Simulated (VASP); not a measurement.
## Rb: single point with PBEsol

Crystal: Rb.

```xyz
1
Lattice="-2.8000 2.8000 2.8000 2.8000 -2.8000 2.8000 2.8000 2.8000 -2.8000" Properties=species:S:1:pos:R:3 pbc="T T T"
Rb    0.0000    0.0000    0.0000
```

| Quantity | Value |
| --- | --- |
| Program | VASP 6.6.1 |
| Task | single point |
| Functional | PBEsol |
| Potentials or basis | VASP PAW PBE potentials, release 64 (Rb_sv) |
| Cutoff | 500 eV |
| k mesh | 6 × 6 × 6 |
| Occupations | gaussian, width 0.05 eV |
| Spin | no spin polarisation |
| Dipole correction | no |
| Further INCAR settings | ALGO = Normal; EDIFF = 1e-06; NBANDS = 10 |

```
Pressure               : 0.0 GPa
Band gap on the k mesh : zero (an odd number of electrons rules out a gap without spin polarisation)
```

Levels at points of the mesh, in eV from the Fermi level:
```csv
k point,band 2,band 3,band 4,band 5,band 6,band 7
"(0.00, 0.00, 0.00)",-12.90,-12.90,-12.90,-2.04,3.69,3.69
"(0.50, 0.00, 0.00)",-13.01,-12.94,-12.90,0.21,0.79,2.57
"(0.50, 0.50, 0.50)",-12.98,-12.98,-12.98,1.22,1.22,3.31
```

It took 9.6 s on 1 thread of Intel(R) Xeon(R) Platinum 8259CL CPU @ 2.50GHz (Skylake/Cascade Lake), on a shared host, peak memory 0.19 GiB.

Caveat: the PAW data sets were made with another functional, which shifts forces and pressure a little.
